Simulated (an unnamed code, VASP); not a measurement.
# H5Pt2: VASP beside the unnamed code

```
H Pt
1.0
     3.98470    0.00000    0.00000
     0.00000    3.98470    0.00000
     0.00000    0.00000    4.31971
H Pt
5 2
Direct
  0.75210 0.75210 0.89055
  0.24790 0.24790 0.89055
  0.24790 0.75210 0.89055
  0.75210 0.24790 0.89055
  0.50000 0.50000 0.30292
  0.50000 0.00000 0.11924
  0.00000 0.50000 0.11924
```

Alike in both runs: task relaxation of cell and atoms; functional PBE; k mesh 10 × 10 × 10; occupations gaussian, width 0.1 eV; no spin polarisation.

|  | VASP | unnamed code |
| --- | --- | --- |
| version | VASP 6.6.1 | unnamed code |
| potentials or method | VASP PAW PBE potentials, release 64 (H, Pt) | scalar-relativistic, plane waves, PAW |
| plane-wave cutoff (eV) | 600 | 420 |
| valence electrons in the cell | 25 | 41 |

The unnamed code gave:

- gap on the k mesh at the Fermi level, each at its own relaxed structure (eV): none
- relaxed volume (Å³/atom): 9.27
- relaxed length of the cell vector where the two differ most in proportion (Å): 4.082

**Question.** Which values does VASP return?

**Answer.** gap on the k mesh at the Fermi level, each at its own relaxed structure (eV): none; relaxed volume (Å³/atom): 9.22; relaxed length of the cell vector where the two differ most in proportion (Å): 4.067.

A gap of «none» marks a metal or a gap that the smearing closes. VASP's potentials hold 25 valence electrons a cell and the unnamed code's 41, so a difference there can come from the potentials and not from the codes.

Spin-orbit coupling is off throughout.

How long it took:

|  | VASP | unnamed code |
| --- | --- | --- |
| wall time | not given | 190 s |
| run on | 1 core | 1 thread |
| processor | virtual AMD Turin | Arm Neoverse V2 |
| launch command | `mpirun -np 1 vasp_std > vasp.out` | `dft run input.yaml --threads 1 --pin off --max-ram 2560MiB --backend cpu --events-out ev --progress --plain --runs-dir out` |

Each run was timed once on a host shared with other jobs, which can slow it. The unnamed code's time covers its whole relaxation, of 10 steps. The unnamed code was a development build.
